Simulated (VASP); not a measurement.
Input of a VASP 6.6.1 run:

POSCAR

```
B
1.0
    1.3229703372      0.7638172803      1.1066668360
   -1.3229703372      0.7638172803      1.1066668360
    0.0000000000     -1.5276345606      1.1066668360
B
1
Direct
    0.5000000000      0.5000000000      0.5000000000
```

INCAR.step1

```
SYSTEM = B
ALGO = Normal
EDIFF = 1E-4
ENCUT = 600
GGA = PE
ISMEAR = 0
LASPH = .True.
LCHARG = .False.
LREAL = .False.
LWAVE = .True.
NELM = 80
PREC = Accurate
SIGMA = 0.1
```

File INCAR.step2:

```
SYSTEM = B
ALGO = Normal
EDIFF = 1E-7
EDIFFG = -0.01
ENCUT = 600
IBRION = 2
ISIF = 3
ISMEAR = 0
ISTART = 1
LASPH = .True.
LCHARG = .False.
LMIXTAU = .True.
LREAL = .False.
LWAVE = .False.
METAGGA = R2SCAN
NELM = 80
NSW = 100
PREC = Accurate
SIGMA = 0.1
```

The input KPOINTS:

```
k-points
0
Gamma
  30 30 30
  0 0 0
```

Potentials or basis: VASP PAW PBE potentials, release 64 (B).

Command:

```console
$ cat potpaw_PBE.64/B/POTCAR > POTCAR
$ cp INCAR.step1 INCAR
$ mpirun -np 1 vasp_std > vasp.out
$ cp INCAR.step2 INCAR
$ mpirun -np 1 vasp_std > vasp.out
```

**Question.** Predict the relaxed volume.

**Answer.** 6.70 Å³/atom.

**Question.** Predict the space group after relaxing (to 0.1 Å).

**Answer.** Pm-3m (No. 221).

**Question.** Predict the relaxed cell.

**Answer.** a = 1.885 Å, b = 1.885 Å, c = 1.885 Å, α = 90.05°, β = 90.05°, γ = 90.05°.

Stress tensor (GPa, compression positive):
```
-0.01  0.00  0.00
 0.00 -0.01  0.00
 0.00  0.00  0.22
```

Caveat: the PAW data sets were made with another functional, which shifts forces and pressure a little; an odd number of electrons without spin polarisation forces a metal; a magnetic or distorted state may lie lower.

The r2SCAN cell relaxation behind this took 53 min (wall time) on one MPI rank of AMD EPYC 7R43 (Zen 3). The host was shared with other jobs, which can slow a run.
